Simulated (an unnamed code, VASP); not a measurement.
**One calculation of AgF, two programs**

```
CELL_PARAMETERS angstrom
0.00000 2.67418 2.67418
2.67418 0.00000 2.67418
2.67418 2.67418 0.00000
ATOMIC_POSITIONS crystal
Ag 0.00000 0.00000 0.00000
F 0.25000 0.25000 0.25000
```

Alike in both runs: task single point; functional PBE-based screened hybrid with 50 % exact exchange with a share of 0.5 of exact exchange and HFSCREEN = 0.1; k mesh 4 × 4 × 4; occupations fermi-dirac, width 0.02 eV; no spin polarisation.

|  | VASP | unnamed code |
| --- | --- | --- |
| version | VASP 6.6.1 | unnamed code |
| potentials or method | VASP PAW PBE potentials, release 64 (Ag, F) | plane waves |
| plane-wave cutoff (eV) | 520 | 420 |
| valence electrons in the cell | 18 | 26 |

The unnamed code gave:

- gap on the k mesh at the Fermi level (eV): 4.62
- pressure (GPa): 1.6

Task: Estimate VASP's values.

Result: gap on the k mesh at the Fermi level (eV): 4.56; pressure (GPa): 1.4.

VASP's potentials were made for PBE, not for PBE-based screened hybrid with 50 % exact exchange. The functional is the same, so the differences come from potentials, cutoffs and numerics. VASP's potentials hold 18 valence electrons a cell and the unnamed code's 26, so a difference there can come from the potentials and not from the codes. The unnamed code's warnings: stress exchange threshold loose, stress scf threshold loose.

The k mesh is coarse, so the values compare programs but aren't converged.

How long it took:

|  | VASP | unnamed code |
| --- | --- | --- |
| wall time | not given | 3.5 s |
| run on | 1 core | 4 threads |
| processor | Intel Xeon 8481C | Intel Xeon 6975P-C (Granite Rapids) |
| launch command | `mpirun -np 1 vasp_std > vasp.out` | `dft run input.yaml --threads 4 --pin off --max-ram 3686MiB --backend cpu --events-out ev --progress --plain --runs-dir out` |

Each time is that of a single run on a shared host, so it is rough. A run may also have computed things that aren't shown. The unnamed code was a development build.
